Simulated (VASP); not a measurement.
LiBiSe2, 8 atoms in the cell. It takes space group Pmmn (No. 59, orthorhombic). Conventional cell: a = 4.073 Å, b = 5.808 Å, c = 8.150 Å, α = 90.00°, β = 90.00°, γ = 90.00°. Within 3.7 Å of Li (site symmetry mm2) lie 6 Se at 2.81 to 2.91 Å. Se (site symmetry mm2) has 2 Bi at 2.82 Å and 4 Li at 2.84 to 2.91 Å within 3.7 Å. Within 3.7 Å of Se (site symmetry mm2) lie 2 Li at 2.81 Å and 4 Bi at 2.91 to 3.06 Å. Within 3.7 Å of Bi (site symmetry mm2) lie 6 Se at 2.82 to 3.06 Å. 

```yaml
Program: VASP 6.6.1
Task: single point
Functional: r2SCAN
Dispersion: rVV10
Potentials_or_basis: VASP PAW PBE potentials, release 64 (Li_sv, Se, Bi_d)
Cutoff: 520 eV
k_mesh: 6 × 4 × 4
Occupations: fermi-dirac, width 0.03 eV
Spin: no spin polarisation
Dipole_correction: no
Further_INCAR_settings: ALGO = Normal; EDIFF = 1e-06; NBANDS = 40
```

Potentials or basis: VASP PAW PBE potentials, release 64 (Li_sv, Se, Bi_d).

Run with:

```console
$ cat potpaw_PBE.64/Li_sv/POTCAR potpaw_PBE.64/Se/POTCAR potpaw_PBE.64/Bi_d/POTCAR > POTCAR
$ cp INCAR.step1 INCAR
$ mpirun -np 1 vasp_std > vasp.out
$ cp INCAR.step2 INCAR
$ mpirun -np 1 vasp_std > vasp.out
```

Hardware: 1 thread of Intel(R) Xeon(R) 6975P-C (Granite Rapids), with other jobs on the host.

Question: How long does it take, and how much memory?

Answer: Run time: 13 min on 1 thread of Intel(R) Xeon(R) 6975P-C (Granite Rapids), with other jobs on the host, peak memory 0.8 GiB. Counts: k points 36.
